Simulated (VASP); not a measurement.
EuMn3: single point with PBE

The system is EuMn3.

```
Eu Mn
1.0
     4.12634    0.00000    0.00000
     0.00000    4.12634    0.00000
     0.00000    0.00000    4.12634
Eu Mn
1 3
Direct
  0.00000 0.00000 0.00000
  0.00000 0.50000 0.50000
  0.50000 0.50000 0.00000
  0.50000 0.00000 0.50000
```

- Program: VASP 6.6.1
- Task: single point
- Functional: PBE
- Potentials or basis: VASP PAW PBE potentials, release 64 (Eu, Mn_pv)
- Cutoff: 520 eV
- k mesh: 8 × 8 × 8
- Occupations: gaussian, width 0.05 eV
- Spin: collinear spin, ferrimagnetic start
- Starting moments: [7.21, -3.8, -3.8, -3.8] μB

The pressure is 0.0 GPa and the net moment is -3.59 μB per cell. The site moments are Eu +6.46; Mn -3.37 μB. The valence electrons inside the program's atomic spheres are Eu 14.91; Mn 11.53.

Levels at points of the mesh, in eV from the Fermi level:
Spin up:
```
           k point  band 23  band 24  band 25  band 26  band 27  band 28  band 29  band 30  band 31  band 32
(0.00, 0.00, 0.00)    -0.84    -0.76    -0.76    -0.76    -0.67     0.98     0.98     0.98     2.19     2.19
(0.50, 0.00, 0.00)    -0.80    -0.41    -0.41    -0.18    -0.14     0.10     0.41     0.41     1.23     1.43
(0.50, 0.50, 0.00)    -0.75    -0.70    -0.25    -0.25     0.18     0.41     0.48     0.48     0.48     0.76
(0.50, 0.50, 0.50)    -0.76    -0.76     0.25     0.63     0.63     0.63     1.09     1.09     1.09     1.17
```
Spin down:
| k point | band 27 | band 28 | band 29 | band 30 | band 31 | band 32 | band 33 | band 34 |
| --- | --- | --- | --- | --- | --- | --- | --- | --- |
| (0.00, 0.00, 0.00) | -0.58 | -0.58 | -0.58 | 2.31 | 2.31 | 2.31 | 2.84 | 2.84 |
| (0.50, 0.00, 0.00) | -1.59 | -1.59 | -1.18 | -0.58 | 1.98 | 1.98 | 2.49 | 3.59 |
| (0.50, 0.50, 0.00) | -1.74 | -1.64 | -1.31 | -0.93 | 0.98 | 0.98 | 3.12 | 3.12 |
| (0.50, 0.50, 0.50) | -0.77 | -0.77 | -0.77 | 1.57 | 1.57 | 1.57 | 1.74 | 1.74 |

It took 5.5 min on 1 thread of AMD EPYC 9R45 96-Core Processor (Zen 5), on a shared host, peak memory 0.29 GiB.

Caveat: spin-orbit coupling is left out, which moves the levels of the heavy elements; semilocal functionals describe open f shells poorly, which spoils levels, moments and volumes. The state reached can hang on the start; a lower one may exist.
